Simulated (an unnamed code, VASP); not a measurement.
## One calculation of Hf, two programs

Contents of POSCAR:

```
Hf
1.0
   -1.8050000000      1.8185375000      1.8185375000
    1.8050000000     -1.7914625000      1.7914625000
    1.8050000000      1.7914625000     -1.7914625000
Hf
1
Direct
    0.0000000000      0.0000000000      0.0000000000
```

Contents of INCAR.step1:

```
SYSTEM = Hf
ALGO = Normal
EDIFF = 1E-4
ENCUT = 520
GGA = PE
ISMEAR = 0
LASPH = .TRUE.
LCHARG = .FALSE.
LREAL = .FALSE.
LWAVE = .TRUE.
NBANDS = 11
NELM = 60
PREC = Accurate
SIGMA = 0.15
```

File INCAR.step2:

```
SYSTEM = Hf
ALGO = Normal
EDIFF = 1E-7
ENCUT = 520
ISIF = 2
ISMEAR = 0
ISTART = 1
LASPH = .TRUE.
LCHARG = .FALSE.
LMIXTAU = .TRUE.
LREAL = .FALSE.
LWAVE = .FALSE.
METAGGA = R2SCAN
NBANDS = 11
NELM = 60
PREC = Accurate
SIGMA = 0.15
```

File KPOINTS:

```
k-points
0
G
  18 18 18
  0 0 0
```

Input for the unnamed code:

```yaml
crystal:
  lattice:
    - [-1.805, 1.8185375, 1.8185375]
    - [1.805, -1.7914625, 1.7914625]
    - [1.805, 1.7914625, -1.7914625]
  atoms:
    - { symbol: Hf, position: [0.0, 0.0, 0.0] }
basis:
  ecutwfc: 500
kpoints:
  mp_grid: { grid: [18, 18, 18] }
hamiltonian:
  xc: r2scan
scf:
  occupations: { method: gaussian, width: 0.15 }
output:
  forces: true
  stress: true
  eigenvalues: true
```

Change from the starting cell: strain +0.0150 x Voigt [0, 0, 0, 1, 0, 0], atoms carried along.

Alike in both runs: task single point; functional r2SCAN; k mesh 18 × 18 × 18; occupations gaussian, width 0.15 eV; no spin polarisation.

|  | VASP | unnamed code |
| --- | --- | --- |
| version | VASP 6.6.1 | unnamed code |
| potentials or method | VASP PAW PBE potentials, release 64 (Hf_pv) | scalar-relativistic, plane waves, PAW |
| plane-wave cutoff (eV) | 520 | 500 |
| valence electrons in the cell | 10 | 26 |

```tsv
	VASP	unnamed code	unnamed code less VASP
gap on the k mesh at the Fermi level (eV)	none	none	-
pressure (GPa)	-5.9	-5.4	+0.44
traceless stress, the component that is largest in VASP (GPa)	-0.77	-0.76	+0.003
```

VASP's potentials were made for PBE, not for r2SCAN. A gap of «none» marks a metal or a gap that the smearing closes. VASP's potentials hold 10 valence electrons a cell and the unnamed code's 26, so a difference there can come from the potentials and not from the codes.

Spin-orbit coupling is off throughout.

How long it took:

- unnamed code: 47 s of wall time on 1 thread of an Arm Neoverse V1, started by `dft run input.yaml --threads 1 --pin off --max-ram 2560MiB --backend cpu --events-out ev --progress --plain --runs-dir out`.

Each run was timed once on a host shared with other jobs, which can slow it. A run may also have computed things that aren't shown. The unnamed code was a development build.
